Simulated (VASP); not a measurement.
Wanted: the native input for a VASP 6.6.1 run.

```yaml
Task: single point
Functional: PBEsol
Potentials_or_basis: VASP PAW PBE potentials, release 64 (Al, O)
Cutoff: 600 eV
k_mesh: 3 × 3 × 3
Occupations: gaussian, width 0.01 eV
Spin: no spin polarisation
Dipole_correction: no
Further_INCAR_settings: ALGO = Normal; EDIFF = 1e-06; NBANDS = 35
```

The structure of Al2O3 lies in POSCAR:

```
Al2O3
1.0
    4.4334770000     -2.8698960000      0.0000000000
    4.4334770000      2.8698960000      0.0000000000
   -2.1885520000      0.0000000000      4.6578570000
Al O
4 6
Direct
    0.0764415689      0.2563168574      0.5799183621
    0.9279037551      0.7440772968      0.4226125946
    0.2583722858      0.0745049342      0.0799842790
    0.7460700844      0.9259249713      0.9225680825
    0.1771460565      0.3940506195      0.3515829613
    0.0445294851      0.9576873256      0.2514296959
    0.6082378383      0.8251511079      0.1510660457
    0.8271305668      0.6062108976      0.6510513093
    0.9597765181      0.0424794849      0.7514499473
    0.3960703088      0.1751773736      0.8515232399
```

These files were run (other wordings do the same):

INCAR

```
SYSTEM = Al2O3
ALGO = Normal ; EDIFF = 1E-6
ENCUT = 600 ; GGA = PS
GGA_COMPAT = .False. ; ISIF = 2
ISMEAR = 0 ; LASPH = .True.
LCHARG = .False. ; LREAL = .False.
LWAVE = .False. ; NBANDS = 35
NELM = 120 ; PREC = Accurate
SIGMA = 0.01
```

KPOINTS

```
k-points
0
Gamma
  3 3 3
  0 0 0
```

Potentials or basis: VASP PAW PBE potentials, release 64 (Al, O).

Command:

```console
$ cat potpaw_PBE.64/Al/POTCAR potpaw_PBE.64/O/POTCAR > POTCAR
$ mpirun -np 1 vasp_std > vasp.out
```

Results of the run:

```yaml
Pressure: -1.7 GPa
Largest_force: 0.021 eV/Å
Band_gap_on_the_k_mesh: 4.52 eV
```

Caveat: the k points lie up to 0.45 Å⁻¹ apart; the PAW data sets were made with another functional, which shifts forces and pressure a little.

It took 86 s on 1 thread of Intel Xeon 8259CL (shared host), peak memory 0.27 GiB.
